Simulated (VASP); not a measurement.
Cr, 1 atom in the cell. The structure is cubic, space group Pm-3m (No. 221). Conventional cell: a = 2.356 Å, b = 2.356 Å, c = 2.356 Å, α = 90.00°, β = 90.00°, γ = 90.00°. Cr (site symmetry m-3m) has 6 Cr at 2.36 Å within 3.1 Å. This isn't the form of Cr at room conditions, which is bcc.

| Quantity | Value |
| --- | --- |
| Program | VASP 6.6.1 |
| Task | single point |
| Functional | PBE |
| Potentials or basis | VASP PAW PBE potentials, release 64 (Cr_pv) |
| Cutoff | 520 eV |
| k mesh | 16 × 16 × 16 |
| Occupations | fermi-dirac, width 0.05 eV |
| Spin | collinear spin, ferromagnetic start |
| Starting moments | [3.0] μB |
| Dipole correction | no |
| Further INCAR settings | ALGO = Normal; EDIFF = 1e-07; NBANDS = 16 |

Potentials or basis: VASP PAW PBE potentials, release 64 (Cr_pv).

Launch:

```sh
$ cat potpaw_PBE.64/Cr_pv/POTCAR > POTCAR
$ mpirun -np 1 vasp_std > vasp.out
```

Hardware: 1 thread of Intel Xeon 8259CL, on a shared host.

Problem. Estimate the wall time of this run.

Solution. It took 99 s on 1 thread of Intel Xeon 8259CL, on a shared host, peak memory 0.16 GiB. Counts: scf iterations 15, k points 165.
